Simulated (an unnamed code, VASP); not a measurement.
GaAs in VASP and in the unnamed code

File INCAR:

```
PREC = Accurate ; ENCUT = 520
EDIFF = 1E-8 ; ISMEAR = -1
SIGMA = 0.05 ; LREAL = False
LASPH = True ; NELM = 80
ALGO = Normal ; ISIF = 2
LWAVE = False ; LCHARG = False
GGA = CA ; LEFG = True
NBANDS = 16
```

Contents of KPOINTS:

```
Automatic mesh
0
Gamma
  11 11 11
```

POSCAR

```
GaAs
1.0
    0.0000000000      2.8268500000      2.9116555000
    2.8268500000      0.0000000000      2.9116555000
    2.8268500000      2.8268500000      0.0000000000
Ga As
1 1
Direct
    0.0000000000      0.0000000000      0.0000000000
    0.7500000000      0.7500000000      0.7500000000
```

Input for the unnamed code:

```yaml
crystal:
  lattice:
    - [0.0, 2.82685, 2.9116555]
    - [2.82685, 0.0, 2.9116555]
    - [2.82685, 2.82685, 0.0]
  atoms:
    - { symbol: Ga, position: [0.0, 0.0, 0.0] }
    - { symbol: As, position: [0.75, 0.75, 0.75] }
kpoints:
  mp_grid: { grid: [11, 11, 11] }
scf:
  occupations: { method: fermi_dirac, width: 0.05 }
hamiltonian:
  xc: lda
  pseudopotentials: { kind: paw }
output:
  forces: true
  stress: true
  eigenvalues: true
  efg: { contact_densities: true }
```

Change from the starting cell: zz strain of +3 %, PAW files.

Alike in both runs: task electric field gradients; functional LDA; k mesh 11 × 11 × 11; occupations fermi-dirac, width 0.05 eV; no spin polarisation.

```csv
,VASP,unnamed code
version,VASP 6.6.1,unnamed code
potentials or method,"VASP PAW LDA potentials, release 64 (Ga_d, As)","PAW with the unnamed code's default frozen-core files, scalar-relativistic"
plane-wave cutoff (eV),520,420
valence electrons in the cell,18,28
```

|  | VASP | unnamed code | unnamed code less VASP |
| --- | --- | --- | --- |
| pressure (GPa) | -3.4 | -3.7 | -0.24 |
| traceless stress, the component that is largest in VASP (GPa) | -1.28 | -1.28 | -0.003 |
| size of Vzz on the site where it differs most (V/Å²) | 4.7 | 5.3 | +0.63 |

LDA's correlation is that of Perdew and Zunger in VASP and of Perdew and Wang (1992) in the unnamed code. VASP's potentials hold 18 valence electrons a cell and the unnamed code's 28, so a difference there can come from the potentials and not from the codes.

How long it took:

|  | VASP | unnamed code |
| --- | --- | --- |
| wall time | not given | 5.5 s |
| run on | 1 core | 1 thread |
| processor | AMD EPYC 7R43 (Zen 3) | Intel Xeon 6975P-C (Granite Rapids) |
| launch command | `mpirun -np 1 vasp_std > vasp.out` | `dft run input.yaml --threads 1 --pin off --max-ram 3072MiB --backend cpu --events-out ev --progress --plain --runs-dir out` |

Each run was timed once on a host shared with other jobs, which can slow it. A time includes anything else that the run computed. The unnamed code was a development build.
